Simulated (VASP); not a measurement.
Write the native input for VASP 6.6.1 that does the following.

```
Task                   : single point
Functional             : LDA
Potentials or basis    : VASP PAW LDA potentials, release 64 (Be, Te)
Cutoff                 : 600 eV
k mesh                 : 12 × 12 × 12
Occupations            : fermi-dirac, width 0.15 eV
Spin                   : no spin polarisation
Dipole correction      : no
Further INCAR settings : ALGO = Normal; EDIFF = 1e-06; NBANDS = 11
```

The structure of BeTe lies in POSCAR:

```
BeTe
1.0
    3.2904000000      0.0000000000      0.0000000000
    0.0000000000      3.2904000000      0.0000000000
    0.0000000000      0.0000000000      3.2904000000
Be Te
1 1
Direct
    0.0000000000      0.0000000000      0.0000000000
    0.5000000000      0.5000000000      0.5000000000
```

These files were run (other wordings do the same):

INCAR

```
PREC = Accurate
ENCUT = 600
EDIFF = 1E-6
ISMEAR = -1
SIGMA = 0.15
LREAL = False
LASPH = True
NELM = 120
ALGO = Normal
ISIF = 2
LWAVE = False
LCHARG = False
NBANDS = 11
GGA_COMPAT = False
```

KPOINTS

```
regular mesh
0
Gamma
  12 12 12
```

Potentials or basis: VASP PAW LDA potentials, release 64 (Be, Te).

Command:

```bash
$ cat potpaw_LDA.64/Be/POTCAR potpaw_LDA.64/Te/POTCAR > POTCAR
$ mpirun -np 1 vasp_std > vasp.out
```

Results of the run:

```
Pressure               : 0.9 GPa
Band gap on the k mesh : zero (bands 4 and 5 overlap by 2.79 eV)
```

Caveat: spin-orbit coupling is left out, which moves the levels of the heavy elements.

Wall time 23 s on 1 thread of Intel(R) Xeon(R) Platinum 8259CL CPU @ 2.50GHz (Skylake/Cascade Lake) (shared host), peak memory 0.17 GiB.
